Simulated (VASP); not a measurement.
Wanted: the native input for a VASP 6.6.1 run.

- Task: single point
- Functional: HSE06
- Potentials or basis: VASP PAW PBE potentials, release 64 (Pt, Se)
- Cutoff: 520 eV
- k mesh: 6 × 6 × 4
- Occupations: fermi-dirac, width 0.02 eV
- Spin: no spin polarisation
- Dipole correction: no
- Grid for exact exchange (PRECFOCK): Normal
- Further INCAR settings: ALGO = Normal; EDIFF = 1e-06; NBANDS = 18
- Share of exact exchange: 0.25
- Screening parameter: 0.2079 1/Å

Crystal: PtSe2.

```xyz
3
Lattice="3.7287 0.0000 0.0000 -1.8643 3.2291 0.0000 0.0000 0.0000 5.2772" Properties=species:S:1:pos:R:3 pbc="T T T"
Pt    0.0000    0.0000    0.0000
Se    0.0000    2.1527    1.2993
Se    1.8643    1.0764    3.9778
```

These files were run (other wordings do the same):

POSCAR

```
PtSe2
1.0
    3.7286503637      0.0000000000      0.0000000000
   -1.8643251819      3.2291059368      0.0000000000
    0.0000000000      0.0000000000      5.2771566385
Pt Se
1 2
Direct
    0.0000000000      0.0000000000      0.0000000000
    0.3333333333      0.6666666667      0.2462188963
    0.6666666667      0.3333333333      0.7537811037
```

INCAR.step1

```
ALGO     = Normal         # electronic algorithm
EDIFF    = 1E-5           # SCF threshold, eV
ENCUT    = 520            # plane-wave cutoff, eV
GGA      = PE             # functional
ISIF     = 2              # what is computed and relaxed
ISMEAR   = -1             # smearing method
KPAR     = 4            
LASPH    = T              # aspherical terms in the spheres
LREAL    = F              # projectors in reciprocal space
LWAVE    = T              # write WAVECAR
NBANDS   = 18             # bands
NELM     = 60             # most SCF steps
PREC     = Accurate       # precision mode
SIGMA    = 0.02           # smearing width, eV
```

INCAR.step2

```
ALGO     = Normal         # electronic algorithm
EDIFF    = 1E-6           # SCF threshold, eV
ENCUT    = 520            # plane-wave cutoff, eV
GGA      = PE             # functional
HFSCREEN = 0.2079         # screening, 1/A
ISIF     = 2              # what is computed and relaxed
ISMEAR   = -1             # smearing method
ISTART   = 1            
KPAR     = 4            
LASPH    = T              # aspherical terms in the spheres
LCHARG   = T              # write CHGCAR
LHFCALC  = T              # exact exchange
LREAL    = F              # projectors in reciprocal space
LVHAR    = T            
LWAVE    = F              # write WAVECAR
NBANDS   = 18             # bands
NELM     = 60             # most SCF steps
PREC     = Accurate       # precision mode
PRECFOCK = Normal       
SIGMA    = 0.02           # smearing width, eV
```

KPOINTS

```
k-points
0
Gamma
  6 6 4
```

Potentials or basis: VASP PAW PBE potentials, release 64 (Pt, Se).

The run is started by

```console
$ cat potpaw_PBE.64/Pt/POTCAR potpaw_PBE.64/Se/POTCAR > POTCAR
$ cp INCAR.step1 INCAR
$ mpirun -np 4 vasp_std > vasp.out
$ cp INCAR.step2 INCAR
$ mpirun -np 4 vasp_std > vasp.out
```

It gave:

* Pressure: -0.8 GPa
* Largest force: 0.327 eV/Å
* Band gap on the k mesh: 0.19 eV (least direct gap 1.39 eV)

Caveat: the PAW data sets were made with another functional, which shifts forces and pressure a little; spin-orbit coupling is left out, which moves the levels of the heavy elements.

It took 30 min on 4 MPI ranks on Intel(R) Xeon(R) Platinum 8375C CPU @ 2.90GHz (Ice Lake), with other jobs on the host, peak memory 0.3 GiB a rank.
